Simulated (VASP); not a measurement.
Input of a VASP 6.6.1 run:

Contents of INCAR:

```
SYSTEM = Hf2Br
PREC = Accurate
ENCUT = 500
EDIFF = 1E-6
ISMEAR = 0
SIGMA = 0.1
LREAL = .FALSE.
LASPH = .TRUE.
NELM = 120
ALGO = Normal
ISIF = 2
LWAVE = .FALSE.
LCHARG = .FALSE.
GGA = PE
NBANDS = 36
GGA_COMPAT = .FALSE.
```

Contents of KPOINTS:

```
Automatic mesh
0
G
  6 6 1
  0 0 0
```

POSCAR

```
Hf2Br
1.0
    3.3523866628      0.0000000000      0.0000000000
   -1.6761933314      2.9032520133      0.0000000000
    0.0000000000      0.0000000000     15.3116577034
Hf Br
4 2
Direct
    0.0000000000      0.0000000000      0.2424822277
    0.3333333333      0.6666666667      0.0858775439
    0.0000000000      0.0000000000      0.7575177723
    0.6666666667      0.3333333333      0.9141224561
    0.6666666667      0.3333333333      0.3700717120
    0.3333333333      0.6666666667      0.6299282880
```

Potentials or basis: VASP PAW PBE potentials, release 64 (Hf_pv, Br).

Launch:

```console
$ cat potpaw_PBE.64/Hf_pv/POTCAR potpaw_PBE.64/Br/POTCAR > POTCAR
$ mpirun -np 1 vasp_std > vasp.out
```

Question: Predict the largest force.

Answer: 0.057 eV/Å.

Question: Predict the pressure.

Answer: -0.2 GPa.

Stress tensor (GPa, compression positive):
```
-0.15  0.00  0.00
 0.00 -0.15  0.00
 0.00  0.00 -0.35
```

Caveat: the k points lie up to 0.41 Å⁻¹ apart, too coarse for converged energies and pressures of a metal; this functional lacks dispersion, which binds layers or chains, so the pressure and a relaxed spacing across them are unreliable.

Run time: the PBE single point behind this (6 atoms in its input) needed 48 s of wall time on one MPI rank of Intel Xeon 8481C. The host was shared, so the time is rough.
